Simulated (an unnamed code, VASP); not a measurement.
# One calculation of Ge2H, two programs

File INCAR:

```
SYSTEM = Ge2H
PREC = Accurate ; ENCUT = 520
EDIFF = 1E-7 ; ISMEAR = 0
SIGMA = 0.1 ; LREAL = .FALSE.
LASPH = .TRUE. ; NELM = 150
ALGO = Normal ; ISIF = 2
LWAVE = .FALSE. ; LCHARG = .FALSE.
ISPIN = 2 ; MAGMOM = 0 0 1
LORBIT = 11 ; LDIPOL = .TRUE.
IDIPOL = 3 ; DIPOL = 0.5 0.5 0.283
GGA = PE ; IVDW = 12
NBANDS = 26
```

Contents of KPOINTS:

```
Automatic mesh
0
G
  9 9 1
  0 0 0
```

The input POSCAR:

```
Ge2H
1.0
    4.0226895460      0.0000000000      0.0000000000
   -2.0113447730      3.4837513384      0.0000000000
    0.0000000000      0.0000000000     17.6842610184
Ge H
2 1
Direct
    0.3333333333      0.6666666667      0.2648830513
    0.6666666667      0.3333333333      0.2261898304
    0.5555555556      0.4444444444      0.3593173055
```

Input for the unnamed code:

```yaml
crystal:
  lattice:
    - [4.022689546, 0.0, 0.0]
    - [-2.011344773, 3.4837513384, 0.0]
    - [0.0, 0.0, 17.6842610184]
  atoms:
    - { symbol: Ge, position: [0.3333333333, 0.6666666667, 0.2648830513] }
    - { symbol: Ge, position: [0.6666666667, 0.3333333333, 0.2261898304] }
    - { symbol: H, position: [0.5555555556, 0.4444444444, 0.3593173055], spin: 1.0 }
basis:
  ecutwfc: 420
kpoints:
  mp_grid: { grid: [9, 9, 1] }
hamiltonian:
  xc: pbe
  pseudopotentials: { kind: paw, paw: { folder: soft_1 } }
  dispersion: d3bj
scf:
  occupations: { method: gaussian, width: 0.1 }
output:
  forces: true
  eigenvalues: true
  populations: true
magnetization:
  spin_polarized: true
efield:
  axis: 3
  dipole_correction: true
  ramp_width: 0.04
```

Alike in both runs: task single point; functional PBE; dispersion D3(BJ); k mesh 9 × 9 × 1; occupations gaussian, width 0.1 eV; collinear spin.

|  | VASP | unnamed code |
| --- | --- | --- |
| version | VASP 6.6.1 | unnamed code |
| potentials or method | VASP PAW PBE potentials, release 64 (Ge_d, H) | scalar-relativistic, plane waves, PAW |
| plane-wave cutoff (eV) | 520 | 420 |
| valence electrons in the cell | 29 | 29 |

```tsv
	VASP	unnamed code	unnamed code less VASP
gap on the k mesh at the Fermi level (eV)	none	none	-
rms of the force components (eV/Å)	0.630	0.631	+0.0009
net moment per atom (μB)	0.15	0.14	0.000
size of the moment on the site where the two differ most (μB)	0.11	0.20	+0.092
```

Site moments also hang on the region over which each program counts them. Atom by atom the forces differ by 0.001 eV/Å (rms over components). A gap of «none» marks a metal or a gap that the smearing closes. The unnamed code's warnings: stability check not made.

How long it took:

|  | unnamed code | VASP |
| --- | --- | --- |
| wall time | 39 s | not given |
| run on | 1 thread | 1 core |
| processor | Arm Neoverse V2 | Intel Xeon 6975P-C (Granite Rapids) |
| launch command | `dft run input.yaml --threads 1 --pin off --max-ram 3072MiB --backend cpu --events-out ev --progress --plain --runs-dir out` | `mpirun -np 1 vasp_std > vasp.out` |

Each run was timed once on a shared host, so it is rough. A time includes anything else that the run computed. The unnamed code was a development build. These times show the scale of the cost.
